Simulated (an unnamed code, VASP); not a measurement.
# One calculation of LaNb2F3, two programs

```
La Nb F
1.0
     2.58619    1.49313    4.13030
    -2.58619    1.49313    4.13030
     0.00000   -2.98627    4.13030
La Nb F
1 2 3
Direct
  0.00000 0.00000 0.00000
  0.62344 0.62344 0.62344
  0.37656 0.37656 0.37656
  0.00000 0.50000 0.00000
  0.50000 0.00000 0.00000
  0.00000 0.00000 0.50000
```

Change from the starting cell: species swapped into the Hf2Al3Ag type (R-3m, No. 166).

Alike in both runs: task single point; functional PBE; k mesh 6 × 6 × 6; occupations gaussian, width 0.1 eV; no spin polarisation.

|  | VASP | unnamed code |
| --- | --- | --- |
| version | VASP 6.6.1 | unnamed code |
| potentials or method | VASP PAW PBE potentials, release 64 (La, Nb_sv, F) | scalar-relativistic, plane waves, PAW |
| plane-wave cutoff (eV) | 520 | 420 |
| valence electrons in the cell | 58 | 58 |

VASP gave:

- gap on the k mesh at the Fermi level (eV): none
- pressure (GPa): -2.5
- traceless stress, the component that is largest in VASP (GPa): -11.13
- rms of the force components (eV/Å): 0.228

Task: Which values does the unnamed code return?

Result: gap on the k mesh at the Fermi level (eV): none; pressure (GPa): -2.2; traceless stress, the component that is largest in VASP (GPa): -11.03; rms of the force components (eV/Å): 0.228.

Atom by atom the forces differ by 0.000 eV/Å (rms over components). A gap of «none» marks a metal or a gap that the smearing closes.

Spin-orbit coupling is off throughout.

How long it took:

- unnamed code: 5.4 s of wall time on 1 thread of an Intel Xeon 6975P-C (Granite Rapids), started by `dft run input.yaml --threads 1 --pin off --max-ram 2560MiB --backend cpu --events-out ev --progress --plain --runs-dir out`.

Each time is that of a single run on a shared host, so it is rough. A run may also have computed things that aren't shown. The unnamed code was a development build.
